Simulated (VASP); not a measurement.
# TiCo3 (P4/mmm) in VASP: notebook

The runs below take TiCo3 through single point, relaxation of cell and atoms, with PBE.

Program: VASP 6.6.1. These are calculated values, not measurements. Logs are shortened: lines on timing, memory, paths and dates and some standing lists are left out, and cuts for length are marked.

**1. The cell of the first run**

The structure is tetragonal, space group P4/mmm (No. 123). The conventional cell has a = 3.020 Å, b = 3.020 Å, c = 5.299 Å, α = 90.00°, β = 90.00°, γ = 90.00°. Within 3.4 Å of Ti (site symmetry 4/mmm) lie 10 Co at 2.55 to 2.65 Å and 4 Ti at 3.02 Å. Within 3.3 Å of Co (site symmetry 4mm) lie 10 Co at 2.48 to 3.02 Å and 4 Ti at 2.55 Å. Co (site symmetry 4/mmm) has 12 Co at 2.48 to 3.02 Å and 2 Ti at 2.65 Å within 3.3 Å.

The cell was generated, and may not be a known phase.

**2. Single point, PBE, collinear spin, ferromagnetic start**

INCAR reads:

```
PREC     = Accurate       # precision mode
ENCUT    = 600            # plane-wave cutoff, eV
EDIFF    = 1E-6           # SCF threshold, eV
ISMEAR   = 0              # smearing method
SIGMA    = 0.1            # smearing width, eV
LREAL    = F              # projectors in reciprocal space
LASPH    = T              # aspherical terms in the spheres
NELM     = 200            # most SCF steps
ALGO     = Normal         # electronic algorithm
ISIF     = 2              # what is computed and relaxed
LWAVE    = F              # write WAVECAR
LCHARG   = F              # write CHGCAR
ISPIN    = 2              # spin polarisation
MAGMOM   = 0 3 3 3        # initial moments
LORBIT   = 11             # projections on sites
LMAXMIX  = 4              # l up to which the mixer works
GGA      = PE             # functional
NBANDS   = 32             # bands
GGA_COMPAT= F
```

KPOINTS reads:

```
regular mesh
0
Gamma
  6 6 4
```

POSCAR reads:

```
TiCo3
1.0
    3.0202119284      0.0000000000      0.0000000000
    0.0000000000      3.0202119284      0.0000000000
    0.0000000000      0.0000000000      5.2993826813
Ti Co
1 3
Direct
    0.0000000000      0.0000000000      0.5000000000
    0.5000000000      0.5000000000      0.7637314577
    0.5000000000      0.5000000000      0.2362685423
    0.0000000000      0.0000000000      0.0000000000
```

Potentials or basis: VASP PAW PBE potentials, release 64 (Ti_sv, Co).

Run with:

```
$ cat potpaw_PBE.64/Ti_sv/POTCAR potpaw_PBE.64/Co/POTCAR > POTCAR
$ mpirun -np 1 vasp_std > vasp.out
```

OUTCAR:

```text
PREC = Accurate
   ENCUT = 600
   EDIFF = 1E-6
   ISMEAR = 0
   LREAL = F
   LASPH = T
   NELM = 200
   ISIF = 2
   ISPIN = 2
   LORBIT = 11
   GGA = PE

 ion  position               nearest neighbor table
   1  0.000  0.000  0.500-   2 2.55   3 2.55   2 2.55   3 2.55   2 2.55   3 2.55   2 2.55   3 2.55
                             4 2.65   4 2.65
   2  0.500  0.500  0.764-   4 2.48   4 2.48   4 2.48   4 2.48   3 2.50   1 2.55   1 2.55   1 2.55
                             1 2.55   3 2.80
   3  0.500  0.500  0.236-   4 2.48   4 2.48   4 2.48   4 2.48   2 2.50   1 2.55   1 2.55   1 2.55
                             1 2.55   2 2.80
   4  0.000  0.000  0.000-   2 2.48   3 2.48   2 2.48   3 2.48   2 2.48   3 2.48   2 2.48   3 2.48
                             1 2.65   1 2.65

  LATTYP: Found a simple tetragonal cell.
 ALAT       =     3.0202119284
 C/A-ratio  =     1.7546393455

  Lattice vectors:

 A1 = (   3.0202119284,   0.0000000000,   0.0000000000)
 A2 = (   0.0000000000,   3.0202119284,   0.0000000000)
 A3 = (   0.0000000000,   0.0000000000,   5.2993826813)

Analysis of symmetry for initial positions (statically):
=====================================================================
 Subroutine PRICEL returns:
 Original cell was already a primitive cell.

 Routine SETGRP: Setting up the symmetry group for a
 simple tetragonal supercell.

 Subroutine GETGRP returns: Found 16 space group operations
 (whereof 16 operations were pure point group operations)
 out of a pool of 16 trial point group operations.

The static configuration has the point symmetry D_4h.

Analysis of symmetry for dynamics (positions and initial velocities):
=====================================================================
 Subroutine PRICEL returns:
 Original cell was already a primitive cell.

 Routine SETGRP: Setting up the symmetry group for a
 simple tetragonal supercell.

 Subroutine GETGRP returns: Found 16 space group operations
 (whereof 16 operations were pure point group operations)
 out of a pool of 16 trial point group operations.

The dynamic configuration has the point symmetry D_4h.

Analysis of structural, dynamic, and magnetic symmetry:
=====================================================================
 Subroutine PRICEL returns:
 Original cell was already a primitive cell.

 Routine SETGRP: Setting up the symmetry group for a
 simple tetragonal supercell.

 Subroutine GETGRP returns: Found 16 space group operations
 (whereof 16 operations were pure point group operations)
 out of a pool of 16 trial point group operations.

The overall configuration has the point symmetry D_4h.

 Subroutine INISYM returns: Found 16 space group operations
 (whereof 16 operations are pure point group operations),
 and found     1 'primitive' translations

----------------------------------------------------------------------------------------

                                     Primitive cell

  volume of cell :      48.3393

  direct lattice vectors                    reciprocal lattice vectors
     3.020211928  0.000000000  0.000000000     0.331102593  0.000000000  0.000000000
     0.000000000  3.020211928  0.000000000     0.000000000  0.331102593  0.000000000
     0.000000000  0.000000000  5.299382681     0.000000000  0.000000000  0.188701224

  length of vectors
     3.020211928  3.020211928  5.299382681     0.331102593  0.331102593  0.188701224

  position of ions in fractional coordinates (direct lattice)
     0.000000000  0.000000000  0.500000000
     0.500000000  0.500000000  0.763731458
     0.500000000  0.500000000  0.236268542
     0.000000000  0.000000000  0.000000000

  ion indices of the primitive-cell ions
   primitive index   ion index
                 1           1
                 2           2
                 3           3
                 4           4

----------------------------------------------------------------------------------------

 KPOINTS: regular mesh

Automatic generation of k-mesh.
 Grid dimensions read from file:
 generate k-points for:    6    6    4

 Generating k-lattice:

  Cartesian coordinates                     Fractional coordinates (reciprocal lattice)
     0.055183765  0.000000000  0.000000000     0.166666667  0.000000000  0.000000000
     0.000000000  0.055183765  0.000000000     0.000000000  0.166666667  0.000000000
     0.000000000  0.000000000  0.047175306     0.000000000  0.000000000  0.250000000

  Length of vectors
     0.055183765  0.055183765  0.047175306

  Shift w.r.t. Gamma in fractional coordinates (k-lattice)
     0.000000000  0.000000000  0.000000000

 Subroutine IBZKPT returns following result:
 ===========================================

 Found     30 irreducible k-points:

 Following reciprocal coordinates:
            Coordinates               Weight
  0.000000  0.000000  0.000000      1.000000
  0.166667  0.000000  0.000000      4.000000
  0.333333  0.000000  0.000000      4.000000
  0.500000  0.000000  0.000000      2.000000
  0.166667  0.166667  0.000000      4.000000
  0.333333  0.166667  0.000000      8.000000
[... 16 lines left out ...]
  0.333333  0.000000  0.500000      4.000000
  0.500000  0.000000  0.500000      2.000000
 [... further k-points ...]
   k-points           NKPTS =     30   k-points in BZ     NKDIM =     30   number of bands    NBANDS=     32
   number of dos      NEDOS =    301   number of ions     NIONS =      4
   total plane-waves  NPLWV =  24192
   dimension x,y,z NGX =    24 NGY =   24 NGZ =   42
   dimension x,y,z NGXF=    48 NGYF=   48 NGZF=   84
   ions per type =               1   3
   NGX,Y,Z   is equivalent  to a cutoff of  13.21, 13.21, 13.18 a.u.
   NGXF,Y,Z  is equivalent  to a cutoff of  26.42, 26.42, 26.35 a.u.
 SYSTEM =  unknown system
   PREC   = accura    normal or accurate (medium, high low for compatibility)
   ISTART =      0    job   : 0-new  1-cont  2-samecut
   ICHARG =      2    charge: 1-file 2-atom 10-const
   ISPIN  =      2    spin polarized calculation?
   LNONCOLLINEAR =      F non collinear calculations
   LSORBIT =      F    spin-orbit coupling
   LASPH  =      T    aspherical Exc in radial PAW
   ENCUT  =  600.0 eV  44.10 Ry    6.64 a.u.   6.03  6.03 10.58*2*pi/ulx,y,z
   NELM   =    200;   NELMIN=  2; NELMDL= -5     # of ELM steps
   EDIFF  = 0.1E-05   stopping-criterion for ELM
   LREAL  =      F    real-space projection
   EDIFFG = 0.1E-04   stopping-criterion for IOM
   NSW    =      0    number of steps for IOM
   IBRION =     -1    ionic relax: 0-MD 1-quasi-New 2-CG
   NFREE  =      0    steps in history (QN), initial steepest desc. (CG)
   ISIF   =      2    stress and relaxation
   ISYM   =      2    0-nonsym 1-usesym 2-fastsym
   POTIM  = 0.5000    time-step for ionic-motion
   TEBEG  =    0.0;   TEEND  =   0.0 temperature during run
   PSTRESS=    0.0 pullay stress
   NELECT =      39.0000    total number of electrons
   NUPDOWN=      -1.0000    fix difference up-down
   EMIN   =  10.00;   EMAX   =-10.00  energy-range for DOS
   EFERMI =   0.00;   METHOD = LEGACY
   ISMEAR =     0;   SIGMA  =   0.10  broadening in eV -4-tet -1-fermi 0-gaus
   EFERMI_NEDOS =   21; number of points for ismear=-14 and -15
   IALGO  =     38    algorithm
   IMIX   =      4    mixing-type and parameters
     AMIX     =   0.40;   BMIX     =  1.00
     AMIX_MAG =   1.60;   BMIX_MAG =  1.00
  volume/ion in A,a.u.               =      12.08        81.55
  Fermi-wavevector in a.u.,A,eV,Ry     =   1.524040  2.880018 31.602218  2.322698
  Thomas-Fermi vector in A             =   2.632401
   LORBIT       =     11    0 simple, 1 ext, 2 COOP (PROOUT), +10 PAW based schemes
   GGA     = PE    functional components
   LHFCALC =     F    Hartree Fock is set to
   AEXX    =    0.0000 exact exchange contribution
   IVDW    =     0    specifies the selected vdW correction
   LEPSILON=     F    determine dielectric tensor
   LRPA    =     F    only Hartree local field effects (RPA)
 spin polarized calculation
 Gauss-broadening in eV      SIGMA  =   0.10
  energy-cutoff  :      600.00
  volume of cell :       48.34
 maximum number of plane-waves:      1634
   NGX = 13   NGY = 13   NGZ = 21

 number of electron      38.9999989 magnetization       3.4197344

 Free energy of the ion-electron system (eV)
  ---------------------------------------------------
  ext. energy  EPLUGINS =         0.00000000
  ---------------------------------------------------
  free energy    TOTEN  =       -29.51202611 eV

  energy without entropy =      -29.49379335  energy(sigma->0) =      -29.50290973

 E-fermi :   9.9911     XC(G=0): -12.9419

 val. band max:        9.9681735544   @ k =   0.1667   0.0000   0.5000
 cond. band min:       9.9980367876   @ k =   0.1667   0.0000   0.2500
 fundamental gap:      0.0298632331
 Fermi energy:         9.9911158431

 spin component 1

 k-point     1 :       0.0000    0.0000    0.0000
  band No.  band energies     occupation
      1     -46.6725      1.00000
      2     -22.9616      1.00000
      3     -22.7844      1.00000
      4     -22.7844      1.00000
      5       1.7737      1.00000
      6       5.1610      1.00000
[... 805 lines left out ...]
     30      21.9513      0.00000
     31      22.2773      0.00000

 [... further k-points ...]

 spin component 2

 k-point     1 :       0.0000    0.0000    0.0000
  band No.  band energies     occupation
      1     -47.0026      1.00000
      2     -23.3185      1.00000
      3     -23.1073      1.00000
      4     -23.1073      1.00000
      5       1.7452      1.00000
      6       6.3139      1.00000
[... 805 lines left out ...]
     30      22.2195      0.00000
     31      22.3692      0.00000

 [... further k-points ...]

 [bands above 31 left out]

------------------------ aborting loop because EDIFF is reached ----------------------------------------

  FORCE on cell =-STRESS in cart. coord.  units (eV):
  Direction    XX          YY          ZZ          XY          YZ          ZX
  --------------------------------------------------------------------------------------
  -------------------------------------------------------------------------------------
  Total       -0.1854708     -0.1854708     -0.1327403      0.0000000      0.0000000      0.0000000
  in kB       -6.1473235     -6.1473235     -4.3995993      0.0000000      0.0000000      0.0000000
  external PRESSURE =      -5.5647488 kB  Pullay stress =       0.0000000 kB

 VOLUME and BASIS-vectors are now :
 -----------------------------------------------------------------------------
  energy-cutoff  :      600.00
  volume of cell :       48.34
      direct lattice vectors                 reciprocal lattice vectors
     3.020211928  0.000000000  0.000000000     0.331102593  0.000000000  0.000000000
     0.000000000  3.020211928  0.000000000     0.000000000  0.331102593  0.000000000
     0.000000000  0.000000000  5.299382681     0.000000000  0.000000000  0.188701224

 POSITION                                       TOTAL-FORCE (eV/Angst)
 -----------------------------------------------------------------------------------
      0.00000      0.00000      2.64969         0.000000      0.000000      0.000000
      1.51011      1.51011      4.04731         0.000000      0.000000     -0.001061
      1.51011      1.51011      1.25208        -0.000000      0.000000      0.001061
      0.00000      0.00000      0.00000         0.000000      0.000000      0.000000
 -----------------------------------------------------------------------------------
    total drift:                                0.000000     -0.000000      0.000000

  FREE ENERGIE OF THE ION-ELECTRON SYSTEM (eV)
  ---------------------------------------------------
  free  energy   TOTEN  =       -29.5120261081 eV

  energy  without entropy=      -29.4937933481  energy(sigma->0) =      -29.50290973

 total charge

# of ion       s       p       d       tot
------------------------------------------
    1        2.255   6.194   1.892  10.341
    2        0.501   0.484   7.298   8.283
    3        0.501   0.484   7.298   8.283
    4        0.483   0.479   7.231   8.193
--------------------------------------------------
tot          3.740   7.641  23.719  35.099

 magnetization (x)

# of ion       s       p       d       tot
------------------------------------------
    1       -0.011  -0.024  -0.342  -0.377
    2        0.006  -0.029   1.160   1.137
    3        0.006  -0.029   1.160   1.137
    4        0.006  -0.034   1.705   1.677
--------------------------------------------------
tot          0.008  -0.116   3.682   3.574
```

Run time: 2.6 min. Hardware: 1 thread of Oxide Virtual Turin-like, shared host; peak memory 0.2 GiB.

Results:

* Free energy: -29.5120 eV
* Pressure: -0.6 GPa
* Net moment: 3.42 μB per cell
* Site moments: Ti -0.38; Co +1.14, +1.68 (each value once) μB
* Valence electrons inside the program's atomic spheres: Ti 10.34; Co 8.28, 8.19 (each value once)

Stress tensor (GPa, compression positive):
```
-0.61  0.00  0.00
 0.00 -0.61  0.00
 0.00  0.00 -0.44
```

Levels at points of the mesh, in eV from the Fermi level:
Spin up:
```
           k point  band 17  band 18  band 19  band 20  band 21  band 22  band 23  band 24  band 25  band 26
(0.00, 0.00, 0.00)    -1.61    -1.33    -1.33    -1.13    -0.99     0.58     0.83     2.23     2.23     2.86
(0.50, 0.00, 0.00)    -1.42    -1.21    -0.87    -0.82    -0.81     0.48     1.08     1.13     1.33     2.11
(0.50, 0.50, 0.00)    -1.62    -1.58    -1.01    -0.80    -0.10    -0.10     1.35     1.35     2.37     3.54
(0.00, 0.00, 0.50)    -1.86    -1.37    -1.37    -1.26    -0.81     0.56     1.18     1.66     1.66     2.86
(0.50, 0.00, 0.50)    -1.69    -1.07    -1.07    -0.77    -0.74    -0.15     0.28     0.93     1.77     2.14
(0.50, 0.50, 0.50)    -1.62    -1.61    -1.55    -1.48    -1.48    -0.55     2.01     3.54     3.92     3.92
```
Spin down:
| k point | band 15 | band 16 | band 17 | band 18 | band 19 | band 20 | band 21 | band 22 |
| --- | --- | --- | --- | --- | --- | --- | --- | --- |
| (0.00, 0.00, 0.00) | -0.98 | -0.94 | -0.67 | -0.51 | -0.51 | -0.10 | 0.25 | 1.19 |
| (0.50, 0.00, 0.00) | -0.57 | -0.21 | 0.02 | 0.41 | 0.57 | 0.60 | 0.64 | 1.01 |
| (0.50, 0.50, 0.00) | -0.43 | -0.21 | -0.14 | -0.14 | 0.17 | 0.27 | 0.34 | 0.56 |
| (0.00, 0.00, 0.50) | -1.09 | -1.03 | -0.16 | -0.16 | 0.05 | 0.17 | 0.49 | 0.88 |
| (0.50, 0.00, 0.50) | -1.45 | -1.01 | -0.10 | 0.06 | 0.38 | 0.51 | 0.77 | 0.97 |
| (0.50, 0.50, 0.50) | -1.46 | -1.46 | -0.28 | -0.27 | 0.20 | 0.24 | 0.34 | 0.46 |

[end of part 1 of 2]
